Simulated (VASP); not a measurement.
Write the native input for VASP 6.6.1 that does the following.

| Property | Result |
| --- | --- |
| Task | single point |
| Functional | PBE |
| Potentials or basis | VASP PAW PBE potentials, release 64 (Dy_3, Ga_d, S), 4f in core |
| Cutoff | 500 eV |
| k mesh | 4 × 4 × 4 |
| Occupations | gaussian, width 0.2 eV |
| Spin | no spin polarisation |
| Dipole correction | no |
| Further INCAR settings | ALGO = Normal; EDIFF = 1e-06; NBANDS = 35 |

The structure of Dy3GaS2 lies in POSCAR:

```
Dy3GaS2
1.0
    3.6619472360      2.1142262238      3.7039358228
   -3.6619472360      2.1142262238      3.7039358228
    0.0000000000     -4.2284524435      3.7039358252
Dy Ga S
3 1 2
Direct
    0.5000000000      0.5000000000      0.0000000000
    0.0000000000      0.5000000000      0.5000000000
    0.5000000000      0.0000000000      0.5000000000
    0.5000000000      0.5000000000      0.5000000000
    0.8276949731      0.8276949731      0.8276949731
    0.1723050269      0.1723050269      0.1723050269
```

The cell was generated, and may not be a known phase.

The input as run:

INCAR

```
ALGO = Normal
EDIFF = 1E-6
ENCUT = 500
GGA = PE
GGA_COMPAT = F
ISIF = 2
ISMEAR = 0
LASPH = T
LCHARG = F
LMAXMIX = 6
LREAL = F
LWAVE = F
NBANDS = 35
NELM = 200
PREC = Accurate
SIGMA = 0.2
```

KPOINTS

```
k-points
0
Gamma
  4 4 4
```

Potentials or basis: VASP PAW PBE potentials, release 64 (Dy_3, Ga_d, S), 4f in core.

Run with:

```sh
$ cat potpaw_PBE.64/Dy_3/POTCAR potpaw_PBE.64/Ga_d/POTCAR potpaw_PBE.64/S/POTCAR > POTCAR
$ mpirun -np 1 vasp_std > vasp.out
```

It gave:

- Pressure: 0.2 GPa
- Largest force: 0.027 eV/Å
- Band gap on the k mesh: zero (bands 26 and 27 overlap by 0.05 eV)

Caveat: spin-orbit coupling is left out, which moves the levels of the heavy elements; the 4f electrons are frozen in the core, so they carry no moment and show no levels; the run has no spin polarisation.

It took 42 s on 1 thread of AMD EPYC 9R45 96-Core Processor (Zen 5), on a shared host, peak memory 0.26 GiB.
